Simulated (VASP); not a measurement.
# Al (Fm-3m) in VASP: single point with r2SCAN

Aim: the single point of Al with r2SCAN.

All numbers are computed with VASP 6.6.1; they aren't measurements. Logs are shortened: lines on timing, memory, paths and dates and some standing lists are left out, and cuts for length are marked.

**1. The cell of the first run**

Symmetry: Fm-3m, No. 225, cubic system. Conventional cell: a = 3.991 Å, b = 3.991 Å, c = 3.991 Å, α = 90.00°, β = 90.00°, γ = 90.00°. Within 3.7 Å of Al (site symmetry m-3m) lie 12 Al at 2.82 Å.

**2. Single point, r2SCAN**

POSCAR

```
Al
1.0
    0.0000000000      1.9954661599      1.9954661599
    1.9954661599      0.0000000000      1.9954661599
    1.9954661599      1.9954661599      0.0000000000
Al
1
Direct
    0.0000000000      0.0000000000      0.0000000000
```

INCAR.step1

```
SYSTEM = Al
PREC = Accurate
ENCUT = 550
ISMEAR = 0
SIGMA = 0.1
LREAL = .False.
LASPH = .True.
NELM = 120
NBANDS = 8
GGA = PE
ALGO = Normal
EDIFF = 1E-5
LWAVE = .True.
LCHARG = .False.
GGA_COMPAT = .False.
```

INCAR.step2

```
SYSTEM = Al
PREC = Accurate
ENCUT = 550
EDIFF = 1E-6
ISMEAR = 0
SIGMA = 0.1
LREAL = .False.
LASPH = .True.
NELM = 120
ALGO = Normal
ISIF = 2
LWAVE = .False.
LCHARG = .True.
METAGGA = R2SCAN
LMIXTAU = .True.
LELF = .True.
LVHAR = .True.
NBANDS = 8
ISTART = 1
GGA_COMPAT = .False.
```

KPOINTS

```
regular mesh
0
Gamma
  18 18 18
  0 0 0
```

Potentials or basis: VASP PAW PBE potentials, release 64 (Al).

Command:

```
cat potpaw_PBE.64/Al/POTCAR > POTCAR
cp INCAR.step1 INCAR
mpirun -np 1 vasp_std > vasp.out
cp INCAR.step2 INCAR
mpirun -np 1 vasp_std > vasp.out
```

OUTCAR:

```text
SYSTEM = Al
   PREC = Accurate
   ENCUT = 550
   EDIFF = 1E-6
   ISMEAR = 0
   LREAL = .False.
   LASPH = .True.
   NELM = 120
   ISIF = 2
   METAGGA = R2SCAN
   ISTART = 1

 ion  position               nearest neighbor table
   1  0.000  0.000  0.000-

  LATTYP: Found a face centered cubic cell.
 ALAT       =     3.9909323198

  Lattice vectors:

 A1 = (   0.0000000000,   1.9954661599,   1.9954661599)
 A2 = (   1.9954661599,   0.0000000000,   1.9954661599)
 A3 = (   1.9954661599,   1.9954661599,   0.0000000000)

Analysis of symmetry for initial positions (statically):
=====================================================================
 Subroutine PRICEL returns:
 Original cell was already a primitive cell.

 Routine SETGRP: Setting up the symmetry group for a
 face centered cubic supercell.

 Subroutine GETGRP returns: Found 48 space group operations
 (whereof 48 operations were pure point group operations)
 out of a pool of 48 trial point group operations.

The static configuration has the point symmetry O_h .

Analysis of symmetry for dynamics (positions and initial velocities):
=====================================================================
 Subroutine PRICEL returns:
 Original cell was already a primitive cell.

 Routine SETGRP: Setting up the symmetry group for a
 face centered cubic supercell.

 Subroutine GETGRP returns: Found 48 space group operations
 (whereof 48 operations were pure point group operations)
 out of a pool of 48 trial point group operations.

The dynamic configuration has the point symmetry O_h .

 Subroutine INISYM returns: Found 48 space group operations
 (whereof 48 operations are pure point group operations),
 and found     1 'primitive' translations

----------------------------------------------------------------------------------------

                                     Primitive cell

  volume of cell :      15.8914

  direct lattice vectors                    reciprocal lattice vectors
     0.000000000  1.995466160  1.995466160    -0.250568018  0.250568018  0.250568018
     1.995466160  0.000000000  1.995466160     0.250568018 -0.250568018  0.250568018
     1.995466160  1.995466160  0.000000000     0.250568018  0.250568018 -0.250568018

  length of vectors
     2.822015307  2.822015307  2.822015307     0.433996537  0.433996537  0.433996537

  position of ions in fractional coordinates (direct lattice)
     0.000000000  0.000000000  0.000000000

  ion indices of the primitive-cell ions
   primitive index   ion index
                 1           1

----------------------------------------------------------------------------------------

 KPOINTS: regular mesh

Automatic generation of k-mesh.
 Grid dimensions read from file:
 generate k-points for:   18   18   18

 Generating k-lattice:

  Cartesian coordinates                     Fractional coordinates (reciprocal lattice)
    -0.013920445  0.013920445  0.013920445     0.055555556  0.000000000  0.000000000
     0.013920445 -0.013920445  0.013920445     0.000000000  0.055555556  0.000000000
     0.013920445  0.013920445 -0.013920445     0.000000000  0.000000000  0.055555556

  Length of vectors
     0.024110919  0.024110919  0.024110919

  Shift w.r.t. Gamma in fractional coordinates (k-lattice)
     0.000000000  0.000000000  0.000000000

 Subroutine IBZKPT returns following result:
 ===========================================

 Found    195 irreducible k-points:

 Following reciprocal coordinates:
            Coordinates               Weight
  0.000000  0.000000  0.000000      1.000000
  0.055556  0.000000  0.000000      8.000000
  0.111111  0.000000  0.000000      8.000000
  0.166667  0.000000  0.000000      8.000000
  0.222222  0.000000  0.000000      8.000000
  0.277778  0.000000  0.000000      8.000000
[... 16 lines left out ...]
 -0.277778  0.055556  0.000000     24.000000
 -0.222222  0.055556  0.000000     24.000000
 [... further k-points ...]
   k-points           NKPTS =    195   k-points in BZ     NKDIM =    195   number of bands    NBANDS=      8
   number of dos      NEDOS =    301   number of ions     NIONS =      1
   total plane-waves  NPLWV =  13824
   dimension x,y,z NGX =    24 NGY =   24 NGZ =   24
   dimension x,y,z NGXF=    48 NGYF=   48 NGZF=   48
   ions per type =               1
   NGX,Y,Z   is equivalent  to a cutoff of  14.14, 14.14, 14.14 a.u.
   NGXF,Y,Z  is equivalent  to a cutoff of  28.28, 28.28, 28.28 a.u.
 SYSTEM =  Al
   PREC   = accura    normal or accurate (medium, high low for compatibility)
   ISTART =      1    job   : 0-new  1-cont  2-samecut
   ICHARG =      0    charge: 1-file 2-atom 10-const
   ISPIN  =      1    spin polarized calculation?
   LNONCOLLINEAR =      F non collinear calculations
   LSORBIT =      F    spin-orbit coupling
   LASPH  =      T    aspherical Exc in radial PAW
   ENCUT  =  550.0 eV  40.42 Ry    6.36 a.u.   5.40  5.40  5.40*2*pi/ulx,y,z
   NELM   =    120;   NELMIN=  2; NELMDL=  0     # of ELM steps
   EDIFF  = 0.1E-05   stopping-criterion for ELM
   LREAL  =      F    real-space projection
   EDIFFG = 0.1E-04   stopping-criterion for IOM
   NSW    =      0    number of steps for IOM
   IBRION =     -1    ionic relax: 0-MD 1-quasi-New 2-CG
   NFREE  =      0    steps in history (QN), initial steepest desc. (CG)
   ISIF   =      2    stress and relaxation
   ISYM   =      2    0-nonsym 1-usesym 2-fastsym
   POTIM  = 0.5000    time-step for ionic-motion
   TEBEG  =    0.0;   TEEND  =   0.0 temperature during run
   PSTRESS=    0.0 pullay stress
   NELECT =       3.0000    total number of electrons
   NUPDOWN=      -1.0000    fix difference up-down
   EMIN   =  10.00;   EMAX   =-10.00  energy-range for DOS
   EFERMI =   0.00;   METHOD = LEGACY
   ISMEAR =     0;   SIGMA  =   0.10  broadening in eV -4-tet -1-fermi 0-gaus
   EFERMI_NEDOS =   21; number of points for ismear=-14 and -15
   IALGO  =     38    algorithm
   IMIX   =      4    mixing-type and parameters
     AMIX     =   0.40;   BMIX     =  1.00
     AMIX_MAG =   1.60;   BMIX_MAG =  1.00
  volume/ion in A,a.u.               =      15.89       107.24
  Fermi-wavevector in a.u.,A,eV,Ry     =   0.939134  1.774706 11.999966  0.881973
  Thomas-Fermi vector in A             =   2.066416
   LORBIT       =      0    0 simple, 1 ext, 2 COOP (PROOUT), +10 PAW based schemes
   METAGGA = R2SCAN    functional components
   LHFCALC =     F    Hartree Fock is set to
   AEXX    =    0.0000 exact exchange contribution
   IVDW    =     0    specifies the selected vdW correction
   LEPSILON=     F    determine dielectric tensor
   LRPA    =     F    only Hartree local field effects (RPA)
 non-spin polarized calculation
 Gauss-broadening in eV      SIGMA  =   0.10
  energy-cutoff  :      550.00
  volume of cell :       15.89
 maximum number of plane-waves:       483
 NGX is ok and might be reduce to    24

 number of electron       3.0000000 magnetization

 Free energy of the ion-electron system (eV)
  ---------------------------------------------------
  ext. energy  EPLUGINS =         0.00000000
  ---------------------------------------------------
  free energy    TOTEN  =        -6.73695807 eV

  energy without entropy =       -6.73442088  energy(sigma->0) =       -6.73568948

 E-fermi :   8.4171     XC(G=0): -11.0462

 val. band max:        8.4042485248   @ k =  -0.3333   0.4444   0.1111
 cond. band min:       8.4540298647   @ k =  -0.3333   0.3889   0.0556
 fundamental gap:      0.0497813400
 Fermi energy:         8.4170788346

 k-point     1 :       0.0000    0.0000    0.0000
  band No.  band energies     occupation
      1      -3.6931      2.00000
      2      21.9499      0.00000
      3      21.9499      0.00000
      4      21.9499      0.00000
      5      24.1595      0.00000
      6      24.1596      0.00000
      7      24.1596      0.00000
      8      26.0504      0.00000

 k-point     2 :       0.0556    0.0000    0.0000
  band No.  band energies     occupation
      1      -3.6018      2.00000
      2      20.4194      0.00000
      3      21.6943      0.00000
      4      21.6944      0.00000
      5      24.5614      0.00000
      6      24.5614      0.00000
      7      24.6117      0.00000
      8      27.0620      0.00000

 k-point     3 :       0.1111    0.0000    0.0000
  band No.  band energies     occupation
      1      -3.3280      2.00000
      2      18.0369      0.00000
      3      21.2159      0.00000
      4      21.2159      0.00000
      5      24.5841      0.00000
      6      25.4577      0.00000
      7      25.4577      0.00000
      8      27.7845      0.00000

 k-point     4 :       0.1667    0.0000    0.0000
  band No.  band energies     occupation
      1      -2.8728      2.00000
      2      15.6194      0.00000
      3      20.7715      0.00000
      4      20.7715      0.00000
      5      24.3698      0.00000
      6      26.0885      0.00000
      7      26.0885      0.00000
      8      27.0741      0.00000

 k-point     5 :       0.2222    0.0000    0.0000
  band No.  band energies     occupation
      1      -2.2381      2.00000
      2      13.2798      0.00000
      3      20.4365      0.00000
      4      20.4365      0.00000
      5      24.1611      0.00000
      6      25.0903      0.00000
      7      25.0903      0.00000
      8      28.2289      0.00000
[... 177 lines left out ...]
 k-point    22 :      -0.3333    0.0556    0.0000
  band No.  band energies     occupation
      1       0.0047      2.00000
      2       8.3665      1.52556
      3      18.3636      0.00000
      4      21.3635      0.00000
      5      21.6810      0.00000
      6      23.1216      0.00000
      7      24.7883      0.00000
      8      27.9125      0.00000

 k-point    23 :      -0.2778    0.0556    0.0000
  band No.  band energies     occupation
      1      -1.0373      2.00000
      2      10.4086      0.00000
      3      18.3856      0.00000
      4      21.4964      0.00000
      5      22.4945      0.00000
      6      24.0400      0.00000
      7      24.7605      0.00000
      8      28.7708      0.00000

 k-point    24 :      -0.2222    0.0556    0.0000
  band No.  band energies     occupation
      1      -1.9069      2.00000
      2      12.5835      0.00000
      3      18.5614      0.00000
      4      21.6377      0.00000
      5      23.5735      0.00000
      6      24.7072      0.00000
      7      25.2314      0.00000
      8      27.5780      0.00000

 [... further k-points ...]

------------------------ aborting loop because EDIFF is reached ----------------------------------------

  FORCE on cell =-STRESS in cart. coord.  units (eV):
  Direction    XX          YY          ZZ          XY          YZ          ZX
  --------------------------------------------------------------------------------------
  -------------------------------------------------------------------------------------
  Total       -0.0244917     -0.0244917     -0.0244917      0.0000000      0.0000000      0.0000000
  in kB       -2.4692533     -2.4692533     -2.4692533      0.0000000      0.0000000      0.0000000
  external PRESSURE =      -2.4692533 kB  Pullay stress =       0.0000000 kB

 VOLUME and BASIS-vectors are now :
 -----------------------------------------------------------------------------
  energy-cutoff  :      550.00
  volume of cell :       15.89
      direct lattice vectors                 reciprocal lattice vectors
     0.000000000  1.995466160  1.995466160    -0.250568018  0.250568018  0.250568018
     1.995466160  0.000000000  1.995466160     0.250568018 -0.250568018  0.250568018
     1.995466160  1.995466160  0.000000000     0.250568018  0.250568018 -0.250568018

 POSITION                                       TOTAL-FORCE (eV/Angst)
 -----------------------------------------------------------------------------------
      0.00000      0.00000      0.00000         0.000000      0.000000      0.000000
 -----------------------------------------------------------------------------------
    total drift:                               -0.000000     -0.000000      0.000000

  FREE ENERGIE OF THE ION-ELECTRON SYSTEM (eV)
  ---------------------------------------------------
  free  energy   TOTEN  =        -6.7369580747 eV

  energy  without entropy=       -6.7344208787  energy(sigma->0) =       -6.73568948
```

Wall time 60 s (1 thread of Intel Xeon 8481C, shared host); peak memory 0.15 GiB.

Results:

```
Free energy            : -6.7370 eV
Pressure               : -0.2 GPa
Band gap on the k mesh : zero (an odd number of electrons rules out a gap without spin polarisation)
```

Levels at points of the mesh, in eV from the Fermi level:
```tsv
k point	band 1	band 2	band 3	band 4	band 5	band 6
(0.00, 0.00, 0.00)	-12.11	13.53	13.53	13.53	15.74	15.74
(0.50, 0.00, 0.00)	-5.16	-4.59	12.26	12.26	12.74	12.74
(0.50, 0.50, 0.00)	-3.25	-1.67	5.47	6.19	6.19	10.29
```

Caveat: the PAW data sets were made with another functional, which shifts forces and pressure a little.

The gap in the log of VASP goes by the Fermi energy; the results here count the filled bands.